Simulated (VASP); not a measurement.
# OF2 (P1) in VASP: single point with r2SCAN

Aim: the single point of OF2 with r2SCAN.

Program: VASP 6.6.1. These are calculated values, not measurements. Logs are shortened: lines on timing, memory, paths and dates and some standing lists are left out, and cuts for length are marked.

### Step 1. The cell of the first run

The typed cell holds 12 atoms: a = 5.492 Å, b = 5.301 Å, c = 5.257 Å, α = 60.33°, β = 61.45°, γ = 91.39°.

### Step 2. Single point, r2SCAN

File POSCAR:

```
OF2
1.0
   -0.0654382300      5.4905404400      0.1191634300
    5.3007982400     -0.0654382300     -0.0122962200
    2.6266258500      2.6258522700     -3.7210738300
O F
4 8
Direct
    0.3507960000      0.1100450000      0.7944140000
    0.1020790000      0.3657860000      0.2742430000
    0.6532260000      0.8874070000      0.2094460000
    0.8993930000      0.6585160000      0.6972670000
    0.6012590000      0.2070290000      0.6099770000
    0.2258740000      0.2825090000      0.1207310000
    0.2969260000      0.2067380000      0.5821160000
    0.2070290000      0.5782530000      0.0850450000
    0.3797000000      0.8097390000      0.3873020000
    0.8209540000      0.3532980000      0.8901260000
    0.7099320000      0.7951540000      0.4138470000
    0.7986250000      0.7038720000      0.8801220000
```

File INCAR.step1:

```
SYSTEM = OF2
PREC     = Accurate       ! precision mode
ENCUT    = 520            ! plane-wave cutoff, eV
ISMEAR   = -1             ! smearing method
SIGMA    = 0.1            ! smearing width, eV
LREAL    = .False.        ! projectors in reciprocal space
LASPH    = .True.         ! aspherical terms in the spheres
NELM     = 100            ! most SCF steps
NBANDS   = 52             ! bands
GGA      = PE             ! functional
ALGO     = Normal         ! electronic algorithm
EDIFF    = 1E-4           ! SCF threshold, eV
LWAVE    = .True.         ! write WAVECAR
LCHARG   = .False.        ! write CHGCAR
```

File INCAR.step2:

```
SYSTEM = OF2
PREC     = Accurate       ! precision mode
ENCUT    = 520            ! plane-wave cutoff, eV
EDIFF    = 1E-6           ! SCF threshold, eV
ISMEAR   = -1             ! smearing method
SIGMA    = 0.1            ! smearing width, eV
LREAL    = .False.        ! projectors in reciprocal space
LASPH    = .True.         ! aspherical terms in the spheres
NELM     = 100            ! most SCF steps
ALGO     = Normal         ! electronic algorithm
ISIF     = 2              ! what is computed and relaxed
LWAVE    = .False.        ! write WAVECAR
LCHARG   = .True.         ! write CHGCAR
METAGGA  = R2SCAN         ! meta-GGA
LMIXTAU  = .True.       
LELF     = .True.         ! ELF
LVHAR    = .True.       
NBANDS   = 52             ! bands
ISTART   = 1
```

File KPOINTS:

```
Automatic mesh
0
Gamma
  4 4 5
  0 0 0
```

Potentials or basis: VASP PAW PBE potentials, release 64 (O, F).

Run with:

```console
cat potpaw_PBE.64/O/POTCAR potpaw_PBE.64/F/POTCAR > POTCAR
cp INCAR.step1 INCAR
mpirun -np 1 vasp_std > vasp.out
cp INCAR.step2 INCAR
mpirun -np 1 vasp_std > vasp.out
```

OUTCAR:

```text
SYSTEM = OF2
   PREC = Accurate
   ENCUT = 520
   EDIFF = 1E-6
   ISMEAR = -1
   LREAL = .False.
   LASPH = .True.
   NELM = 100
   ISIF = 2
   METAGGA = R2SCAN
   ISTART = 1

 ion  position               nearest neighbor table
   1  0.351  0.110  0.794-   5 1.14   7 1.16
   2  0.102  0.366  0.274-   8 0.95   6 1.07
   3  0.653  0.887  0.209-  11 1.14   9 1.24
   4  0.899  0.659  0.697-  12 1.01  10 1.33
   5  0.601  0.207  0.610-   1 1.14   7 1.75
   6  0.226  0.283  0.121-   2 1.07   8 1.50
   7  0.297  0.207  0.582-   1 1.16   5 1.75
   8  0.207  0.578  0.085-   2 0.95   6 1.50
   9  0.380  0.810  0.387-   3 1.24  11 1.88
  10  0.821  0.353  0.890-   4 1.33  12 1.84
  11  0.710  0.795  0.414-   3 1.14   9 1.88
  12  0.799  0.704  0.880-   4 1.01  10 1.84

 -----------------------------------------------------------------------------
|                                                                             |
|           W    W    AA    RRRRR   N    N  II  N    N   GGGG   !!!           |
|           W    W   A  A   R    R  NN   N  II  NN   N  G    G  !!!           |
|           W    W  A    A  R    R  N N  N  II  N N  N  G       !!!           |
|           W WW W  AAAAAA  RRRRR   N  N N  II  N  N N  G  GGG   !            |
|           WW  WW  A    A  R   R   N   NN  II  N   NN  G    G                |
|           W    W  A    A  R    R  N    N  II  N    N   GGGG   !!!           |
|                                                                             |
|     The distance between some ions is very small. Please check the          |
|     nearest-neighbor list in the OUTCAR file.                               |
|     I HOPE YOU KNOW WHAT YOU ARE DOING!                                     |
|                                                                             |
 -----------------------------------------------------------------------------

  LATTYP: Found a triclinic cell.
 ALAT       =     5.4922232664
 B/A-ratio  =     1.4066173002
 C/A-ratio  =     0.9572513187
 COS(alpha) =     0.0001209547
 COS(beta)  =     0.4779927053
 COS(gamma) =     0.7276030696

  Lattice vectors:

 A1 = (   0.0654382300,  -5.4905404400,  -0.1191634300)
 A2 = (   5.3662364700,  -5.5559786700,  -0.1314596500)
 A3 = (  -2.6266258500,  -2.6258522700,   3.7210738300)

Analysis of symmetry for initial positions (statically):
=====================================================================
 Subroutine PRICEL returns:
 Original cell was already a primitive cell.

 Routine SETGRP: Setting up the symmetry group for a
 triclinic supercell.

 Subroutine GETGRP returns: Found  1 space group operations
 (whereof  1 operations were pure point group operations)
 out of a pool of  2 trial point group operations.

The static configuration has the point symmetry C_1 .

Analysis of symmetry for dynamics (positions and initial velocities):
=====================================================================
 Subroutine PRICEL returns:
 Original cell was already a primitive cell.

 Routine SETGRP: Setting up the symmetry group for a
 triclinic supercell.

 Subroutine GETGRP returns: Found  1 space group operations
 (whereof  1 operations were pure point group operations)
 out of a pool of  2 trial point group operations.

The dynamic configuration has the point symmetry C_1 .

 Subroutine INISYM returns: Found  1 space group operations
 (whereof  1 operations are pure point group operations),
 and found     1 'primitive' translations

----------------------------------------------------------------------------------------

                                     Primitive cell

  volume of cell :     109.7828

  direct lattice vectors                    reciprocal lattice vectors
    -0.065438230  5.490540440  0.119163430     0.002512129  0.179375668  0.128353387
     5.300798240 -0.065438230 -0.012296220     0.188951374 -0.000633043  0.132929984
     2.626625850  2.625852270 -3.721073830    -0.000543938  0.005746407 -0.265068513

  length of vectors
     5.492223266  5.301216402  5.257437964     0.220582259  0.231026845  0.265131352

  position of ions in fractional coordinates (direct lattice)
     0.350796000  0.110045000  0.794414000
     0.102079000  0.365786000  0.274243000
     0.653226000  0.887407000  0.209446000
     0.899393000  0.658516000  0.697267000
     0.601259000  0.207029000  0.609977000
     0.225874000  0.282509000  0.120731000
     0.296926000  0.206738000  0.582116000
     0.207029000  0.578253000  0.085045000
     0.379700000  0.809739000  0.387302000
     0.820954000  0.353298000  0.890126000
     0.709932000  0.795154000  0.413847000
     0.798625000  0.703872000  0.880122000

  ion indices of the primitive-cell ions
   primitive index   ion index
                 1           1
                 2           2
                 3           3
                 4           4
                 5           5
                 6           6
                 7           7
                 8           8
                 9           9
                10          10
                11          11
                12          12

----------------------------------------------------------------------------------------

 KPOINTS: Automatic mesh

Automatic generation of k-mesh.
 Grid dimensions read from file:
 generate k-points for:    4    4    5

 Generating k-lattice:

  Cartesian coordinates                     Fractional coordinates (reciprocal lattice)
     0.000628032  0.044843917  0.032088347     0.250000000 -0.000000000  0.000000000
     0.047237844 -0.000158261  0.033232496     0.000000000  0.250000000  0.000000000
    -0.000108788  0.001149281 -0.053013703     0.000000000 -0.000000000  0.200000000

  Length of vectors
     0.055145565  0.057756711  0.053026270

  Shift w.r.t. Gamma in fractional coordinates (k-lattice)
     0.000000000  0.000000000  0.000000000

 Subroutine IBZKPT returns following result:
 ===========================================

 Found     42 irreducible k-points:

 Following reciprocal coordinates:
            Coordinates               Weight
  0.000000  0.000000  0.000000      1.000000
  0.250000  0.000000  0.000000      2.000000
  0.500000  0.000000  0.000000      1.000000
 -0.000000  0.250000  0.000000      2.000000
  0.250000  0.250000  0.000000      2.000000
  0.500000  0.250000  0.000000      2.000000
[... 16 lines left out ...]
  0.000000 -0.250000  0.200000      2.000000
  0.250000 -0.250000  0.200000      2.000000
 [... further k-points ...]
   k-points           NKPTS =     42   k-points in BZ     NKDIM =     42   number of bands    NBANDS=     52
   number of dos      NEDOS =    301   number of ions     NIONS =     12
   total plane-waves  NPLWV =  67200
   dimension x,y,z NGX =    42 NGY =   40 NGZ =   40
   dimension x,y,z NGXF=    84 NGYF=   80 NGZF=   80
   ions per type =               4   8
   NGX,Y,Z   is equivalent  to a cutoff of  12.71, 12.54, 12.65 a.u.
   NGXF,Y,Z  is equivalent  to a cutoff of  25.43, 25.09, 25.30 a.u.
 SYSTEM =  OF2
   PREC   = accura    normal or accurate (medium, high low for compatibility)
   ISTART =      1    job   : 0-new  1-cont  2-samecut
   ICHARG =      0    charge: 1-file 2-atom 10-const
   ISPIN  =      1    spin polarized calculation?
   LNONCOLLINEAR =      F non collinear calculations
   LSORBIT =      F    spin-orbit coupling
   LASPH  =      T    aspherical Exc in radial PAW
   ENCUT  =  520.0 eV  38.22 Ry    6.18 a.u.  10.21  9.86  9.78*2*pi/ulx,y,z
   NELM   =    100;   NELMIN=  2; NELMDL=  0     # of ELM steps
   EDIFF  = 0.1E-05   stopping-criterion for ELM
   LREAL  =      F    real-space projection
[... 7 lines left out ...]
   TEBEG  =    0.0;   TEEND  =   0.0 temperature during run
   PSTRESS=    0.0 pullay stress
   NELECT =      80.0000    total number of electrons
   NUPDOWN=      -1.0000    fix difference up-down
   EMIN   =  10.00;   EMAX   =-10.00  energy-range for DOS
   EFERMI =   0.00;   METHOD = LEGACY
   ISMEAR =    -1;   SIGMA  =   0.10  broadening in eV -4-tet -1-fermi 0-gaus
   EFERMI_NEDOS =   21; number of points for ismear=-14 and -15
   IALGO  =     38    algorithm
   IMIX   =      4    mixing-type and parameters
     AMIX     =   0.40;   BMIX     =  1.00
     AMIX_MAG =   1.60;   BMIX_MAG =  1.00
  volume/ion in A,a.u.               =       9.15        61.74
  Fermi-wavevector in a.u.,A,eV,Ry     =   1.473194  2.783934 29.528747  2.170302
  Thomas-Fermi vector in A             =   2.588117
   LORBIT       =      0    0 simple, 1 ext, 2 COOP (PROOUT), +10 PAW based schemes
   METAGGA = R2SCAN    functional components
   LHFCALC =     F    Hartree Fock is set to
   AEXX    =    0.0000 exact exchange contribution
   IVDW    =     0    specifies the selected vdW correction
   LEPSILON=     F    determine dielectric tensor
   LRPA    =     F    only Hartree local field effects (RPA)
 non-spin polarized calculation
  energy-cutoff  :      520.00
  volume of cell :      109.78
 maximum number of plane-waves:      2978
 NGX is ok and might be reduce to    42

 number of electron      79.9999995 magnetization

 Free energy of the ion-electron system (eV)
  ---------------------------------------------------
  ext. energy  EPLUGINS =         0.00000000
  ---------------------------------------------------
  free energy    TOTEN  =       -12.00302521 eV

  energy without entropy =      -12.00302519  energy(sigma->0) =      -12.00302520

 E-fermi :   5.2123     XC(G=0): -10.6174

 val. band max:        3.2802889349   @ k =   0.0000  -0.2500   0.4000
 cond. band min:       7.1320246719   @ k =  -0.0000   0.5000   0.0000
 fundamental gap:      3.8517357371
 Fermi energy:         5.2123117963

 k-point     1 :       0.0000    0.0000    0.0000
  band No.  band energies     occupation
      1     -42.2592      2.00000
      2     -37.8056      2.00000
      3     -34.9989      2.00000
      4     -33.7820      2.00000
      5     -29.9364      2.00000
      6     -27.7061      2.00000
[... 44 lines left out ...]
     51      15.1309      0.00000
     52      15.4096      0.00000
[... 1263 lines left out ...]
     51      14.6045      0.00000
     52      15.3229      0.00000

 [... further k-points ...]
[... 5 lines left out ...]
  --------------------------------------------------------------------------------------
  -------------------------------------------------------------------------------------
  Total      130.6347239     75.9372738    122.4290513    -11.1477791      4.6347672     -0.8049327
  in kB     1906.4915726   1108.2334637   1786.7374594   -162.6914067     67.6400904    -11.7472399
  external PRESSURE =    1600.4874986 kB  Pullay stress =       0.0000000 kB

 VOLUME and BASIS-vectors are now :
 -----------------------------------------------------------------------------
  energy-cutoff  :      520.00
  volume of cell :      109.78
      direct lattice vectors                 reciprocal lattice vectors
    -0.065438230  5.490540440  0.119163430     0.002512129  0.179375668  0.128353387
     5.300798240 -0.065438230 -0.012296220     0.188951374 -0.000633043  0.132929984
     2.626625850  2.625852270 -3.721073830    -0.000543938  0.005746407 -0.265068513

 POSITION                                       TOTAL-FORCE (eV/Angst)
 -----------------------------------------------------------------------------------
      2.64700      4.00487     -2.91562        -0.034871     -3.601707    -24.495940
      2.65261      1.25665     -1.01281       -24.560979    -14.155168    -74.699936
      5.21136      4.07847     -0.71244        -2.402735     -7.782201     19.046359
      5.26327      6.72598     -2.49550       -33.008865      4.323393     38.958601
      2.66025      4.88940     -2.20067         0.266673     22.039673     13.003834
      1.79986      1.53871     -0.42581       -44.082153     11.153280     15.553208
      2.60545      3.14531     -2.13326        -0.832266    -18.260428     11.669591
      3.27504      1.32218     -0.29890        69.244235      2.432766     59.015712
      5.28471      3.04877     -1.40589         0.517566     -9.768381     -5.501544
      4.15707      6.82170     -3.21874        -6.499388      0.835292     -2.668630
      5.25552      4.93258     -1.46513         0.830706     16.962591    -13.713330
      5.99057      6.64989     -3.18849        40.562079     -4.179109    -36.167925
 -----------------------------------------------------------------------------------
    total drift:                               -0.009712     -0.002019      0.006372

  FREE ENERGIE OF THE ION-ELECTRON SYSTEM (eV)
  ---------------------------------------------------
  free  energy   TOTEN  =       -12.0030252068 eV

  energy  without entropy=      -12.0030251873  energy(sigma->0) =      -12.00302520
```

It took 6.2 min on 1 thread of Intel Xeon 6975P-C (Granite Rapids), shared host; peak memory 0.34 GiB.

Results:

| Item | Value |
| --- | --- |
| Free energy | -12.0030 eV |
| Pressure | 160.0 GPa |
| Largest force | 91.014 eV/Å |
| Band gap on the k mesh | 3.85 eV (least direct gap 3.89 eV) |

Forces in eV/Å, atoms in the order of the input:
```
O    -0.035  -3.602 -24.496
O   -24.561 -14.155 -74.700
O    -2.403  -7.782  19.046
O   -33.009   4.323  38.959
F     0.267  22.040  13.004
F   -44.082  11.153  15.553
F    -0.832 -18.260  11.670
F    69.244   2.433  59.016
F     0.518  -9.768  -5.502
F    -6.499   0.835  -2.669
F     0.831  16.963 -13.713
F    40.562  -4.179 -36.168
```

Caveat: the standard files for N, O and F lose accuracy on very short bonds; the stress differs along the axes, from 111 to 191 GPa; the PAW data sets were made with another functional, which shifts forces and pressure a little.
